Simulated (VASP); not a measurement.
Al12PH3: single point with PBE

System: Al12PH3, a slab with vacuum.

```
Al P H
1.0
     5.72757    0.00000    0.00000
     2.86378    4.96022    0.00000
     0.00000    0.00000   19.67654
Al P H
12 1 3
Direct
  0.16667 0.16667 0.05082
  0.66667 0.16667 0.05082
  0.16667 0.66666 0.05082
  0.66667 0.66666 0.05082
  0.81777 0.30122 0.21036
  0.28589 0.34775 0.18864
  0.86105 0.80978 0.18500
  0.29379 0.82381 0.19827
  0.11459 0.98633 0.32359
  0.61827 0.98802 0.30407
  0.06873 0.68142 0.42773
  0.47069 0.50724 0.34551
  0.13930 0.63316 0.28244
  0.88705 0.62988 0.33905
  0.77690 0.97278 0.44423
  0.85534 0.08483 0.28446
```

- Program: VASP 6.6.1
- Task: single point
- Functional: PBE
- Potentials or basis: VASP PAW PBE potentials, release 64 (Al, P, H)
- Cutoff: 400 eV
- k mesh: 2 × 2 × 1
- Occupations: fermi-dirac, width 0.05 eV
- Spin: no spin polarisation
- Dipole correction: no
- Further INCAR settings: ALGO = Normal; EDIFF = 1e-06; NBANDS = 36; NELMDL = -8

```
Largest force          : 5.387 eV/Å
Band gap on the k mesh : zero (bands 22 and 23 overlap by 0.86 eV)
```

Forces in eV/Å, atoms in the order of the input:
```
Al   0.257 -0.111 -0.073
Al  -0.199  0.080 -0.119
Al   0.001 -0.038 -0.003
Al  -0.011  0.150 -0.165
Al  -0.088  0.847 -0.171
Al   0.393 -1.877 -0.696
Al  -2.010  0.650 -0.771
Al   2.379  0.118 -0.413
Al   3.776  2.902  2.519
Al  -1.416 -0.362  0.415
Al  -0.815  0.439 -0.229
Al   3.787 -1.929  2.421
P   -4.495 -1.602 -2.047
H   -0.436 -0.063  0.464
H    0.241 -0.491 -0.049
H   -1.365  1.287 -1.081
```

Levels at points of the mesh, in eV from the Fermi level:
```tsv
k point	band 17	band 18	band 19	band 20	band 21	band 22	band 23	band 24	band 25	band 26
(0.00, 0.00, 0.00)	-2.77	-2.50	-2.36	-2.10	-1.56	-0.97	-0.71	-0.38	-0.04	0.12
(0.50, 0.00, 0.00)	-1.63	-1.33	-1.05	-0.95	-0.22	0.04	0.38	0.47	0.78	0.82
(0.50, 0.50, 0.00)	-1.58	-1.21	-0.85	-0.55	-0.05	0.10	0.39	0.44	0.50	0.87
(0.00, 0.50, 0.00)	-1.86	-1.66	-1.13	-0.61	-0.23	0.15	0.45	0.55	0.59	0.88
```

Run time: 2.8 min on 1 thread of Intel(R) Xeon(R) Processor (Emerald Rapids) (shared host), peak memory 0.48 GiB.

Caveat: the k points lie up to 0.63 Å⁻¹ apart, too coarse for converged energies and pressures of a metal; there is no dipole correction, which matters where the two faces differ.
